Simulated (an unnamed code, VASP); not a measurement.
## Al2GaN3 in VASP and in the unnamed code

```
Al Ga N
1.0
     5.46850    0.00000    0.00000
    -2.73425    4.73586    0.00000
     0.00000    0.00000    5.10371
Al Ga N
4 2 6
Direct
  0.66880 0.00000 0.99726
  0.33120 0.33120 0.99726
  0.00000 0.66880 0.99726
  0.00000 0.00000 0.49864
  0.66667 0.33333 0.49856
  0.33333 0.66667 0.49856
  0.67553 0.00000 0.37153
  0.32447 0.32447 0.37153
  0.00000 0.67553 0.37153
  0.00000 0.00000 0.87381
  0.66667 0.33333 0.88702
  0.33333 0.66667 0.88702
```

Alike in both runs: functional PBE; k mesh 6 × 6 × 6; no spin polarisation.

The unnamed code relaxed the structure, and its values are those at the end. VASP's run is a single point on that final structure, the one shown.

```csv
,VASP,unnamed code
version,VASP 6.6.1,unnamed code
potentials or method,"VASP PAW PBE potentials, release 64 (Al, Ga_d, N)","scalar-relativistic, plane waves, PAW"
plane-wave cutoff (eV),600,420
occupations,"gaussian, width 0.01 eV",fixed
valence electrons in the cell,68,68
```

```tsv
	VASP	unnamed code	unnamed code less VASP
gap on the k mesh at the Fermi level (eV)	3.21	3.20	-0.008
least direct gap on the mesh (eV)	3.21	3.20	-0.008
pressure (GPa)	-0.3	0.0	+0.29
rms of the force components (eV/Å)	0.008	0.000	-0.0078
```

Cost of the runs:

|  | VASP | unnamed code |
| --- | --- | --- |
| wall time | not given | 13 s |
| run on | 1 core | 4 threads |
| processor | virtual AMD Turin | Intel Xeon 6975P-C (Granite Rapids) |
| launch command | `mpirun -np 1 vasp_std > vasp.out` | `dft run input.yaml --threads 4 --pin off --max-ram 8192MiB --backend cpu --events-out ev --progress --plain --runs-dir out` |

Each time is that of a single run on a host shared with other jobs, which can slow it. The unnamed code's time covers its whole relaxation, of 4 steps. The unnamed code was a development build. These times show the scale of the cost.
